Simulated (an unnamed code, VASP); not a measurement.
**Ga2O3 in VASP and in the unnamed code**

POSCAR

```
Ga2O3
1.0
    2.5289754450      1.4601046700      4.5413080050
   -2.5289754442      1.4601046696      4.5413080047
    0.0000000000     -2.9202092909      4.5413080203
Ga O
4 6
Direct
    0.8556819681      0.8556819681      0.8556819681
    0.6443180319      0.6443180319      0.6443180319
    0.1443180319      0.1443180319      0.1443180319
    0.3556819681      0.3556819681      0.3556819681
    0.7500000000      0.4463101679      0.0536898321
    0.4463101679      0.0536898321      0.7500000000
    0.0536898321      0.7500000000      0.4463101679
    0.2500000000      0.5536898321      0.9463101679
    0.9463101679      0.2500000000      0.5536898321
    0.5536898321      0.9463101679      0.2500000000
```

File INCAR.step1:

```
ALGO = Normal ; EDIFF = 1E-5
ENCUT = 660 ; GGA = PE
GGA_COMPAT = False ; ISMEAR = -1
LASPH = True ; LCHARG = False
LREAL = False ; LWAVE = True
NBANDS = 55 ; NELM = 120
PREC = Accurate ; SIGMA = 0.01
```

The input INCAR.step2:

```
ALGO = Normal ; EDIFF = 1E-6
ENCUT = 660 ; GGA_COMPAT = False
ISIF = 2 ; ISMEAR = -1
ISTART = 1 ; LASPH = True
LCHARG = True ; LELF = True
LMIXTAU = True ; LREAL = False
LVHAR = True ; LWAVE = False
METAGGA = R2SCAN ; NBANDS = 55
NELM = 120 ; PREC = Accurate
SIGMA = 0.01
```

KPOINTS

```
k-points
0
Gamma
  2 2 2
```

Input for the unnamed code:

```yaml
crystal:
  lattice:
    - [2.528975444977, 1.46010467004, 4.541308005]
    - [-2.528975444229, 1.460104669582, 4.541308004731]
    - [-2.324932309382e-11, -2.920209290877, 4.541308020269]
  atoms:
    - { symbol: Ga, position: [0.8556819680889, 0.8556819680889, 0.8556819680889] }
    - { symbol: Ga, position: [0.6443180319111, 0.6443180319111, 0.6443180319111] }
    - { symbol: Ga, position: [0.1443180319111, 0.1443180319111, 0.1443180319111] }
    - { symbol: Ga, position: [0.3556819680889, 0.3556819680889, 0.3556819680889] }
    - { symbol: O, position: [0.75, 0.446310167948, 0.05368983205201] }
    - { symbol: O, position: [0.446310167948, 0.05368983205201, 0.75] }
    - { symbol: O, position: [0.05368983205201, 0.75, 0.446310167948] }
    - { symbol: O, position: [0.25, 0.553689832052, 0.946310167948] }
    - { symbol: O, position: [0.946310167948, 0.25, 0.553689832052] }
    - { symbol: O, position: [0.553689832052, 0.946310167948, 0.25] }
basis:
  ecutwfc: 500.0
  ecutrho_ratio: 4
  xc_grid: 2
  fft_grid_basis: typed
  precision: f64
kpoints:
  mp_grid: { grid: [2, 2, 2] }
hamiltonian:
  xc: r2scan
  pseudopotentials: { kind: paw, paw: { folder: soft_1 } }
scf:
  max_iter: 80
  self_checks: high
  occupations: { method: fermi_dirac, width: 0.01 }
output:
  forces: true
checkpoint:
  write: "../host.r2scan.run"
  compress: false
  write_wavefunctions: true
  write_every: 100000
```

Alike in both runs: task single point; functional r2SCAN; k mesh 2 × 2 × 2; occupations fermi-dirac, width 0.01 eV; no spin polarisation.

|  | VASP | unnamed code |
| --- | --- | --- |
| version | VASP 6.6.1 | unnamed code |
| potentials or method | VASP PAW PBE potentials, release 64 (Ga_d, O) | plane-wave PAW DFT |
| plane-wave cutoff (eV) | 660 | 500 |
| valence electrons in the cell | 88 | 88 |

VASP gave:

| Quantity | Value |
| --- | --- |
| gap on the k mesh at the Fermi level (eV) | 3.21 |
| rms of the force components (eV/Å) | 0.024 |

Problem. Estimate the unnamed code's values.

Solution. gap on the k mesh at the Fermi level (eV): 3.23; rms of the force components (eV/Å): 0.017.

VASP's potentials were made for PBE, not for r2SCAN. Atom by atom the forces differ by 0.020 eV/Å (rms over components).

The k mesh is coarse, so the values compare programs but aren't converged.

Run times:

- unnamed code: 2.8 s of wall time on 8 threads of an Intel Xeon at 2.5 GHz (Skylake/Cascade Lake), started by `dft run input.yaml --threads 8 --pin off --max-ram 19783MiB --backend cpu --events-out ev --progress --plain --runs-dir out`.

Each run was timed once on a host shared with other jobs, which can slow it. A time includes anything else that the run computed. The unnamed code was a development build. These times show the scale of the cost.
